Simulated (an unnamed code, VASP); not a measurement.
**Ag: VASP beside the unnamed code**

```xyz
1
Lattice="-1.5526 1.5526 1.5526 1.5526 -1.5526 1.5526 1.5526 1.5526 -1.5526" Properties=species:S:1:pos:R:3 pbc="T T T"
Ag    0.0000    0.0000    0.0000
```

Change from the starting cell: strain -0.050 along x and y, -0.050 along z, atoms carried along.

Alike in both runs: task single point; functional r2SCAN; k mesh 26 × 26 × 26; occupations gaussian, width 0.15 eV; no spin polarisation.

|  | VASP | unnamed code |
| --- | --- | --- |
| version | VASP 6.6.1 | unnamed code |
| potentials or method | VASP PAW PBE potentials, release 64 (Ag) | scalar-relativistic, plane waves, PAW |
| plane-wave cutoff (eV) | 520 | 500 |
| valence electrons in the cell | 11 | 19 |

The unnamed code gave:

| Property | Result |
| --- | --- |
| gap on the k mesh at the Fermi level (eV) | none |
| pressure (GPa) | 23.3 |

Problem. Which values does VASP return?

Solution. gap on the k mesh at the Fermi level (eV): none; pressure (GPa): 23.8.

VASP's potentials were made for PBE, not for r2SCAN. A gap of «none» marks a metal or a gap that the smearing closes. VASP's potentials hold 11 valence electrons a cell and the unnamed code's 19, so a difference there can come from the potentials and not from the codes.

Time and hardware:

|  | VASP | unnamed code |
| --- | --- | --- |
| wall time | not given | 6.5 s |
| run on | 1 core | 2 threads |
| processor | AMD EPYC 7R13 (Zen 3) | virtual AMD Turin (Zen 5) |
| launch command | `mpirun -np 1 vasp_std > vasp.out` | `dft run input.yaml --threads 2 --pin off --max-ram 5120MiB --backend cpu --events-out ev --progress --plain --runs-dir out` |

Each run was timed once on a host shared with other jobs, which can slow it. A time includes anything else that the run computed. The unnamed code was a development build. These times show the scale of the cost.
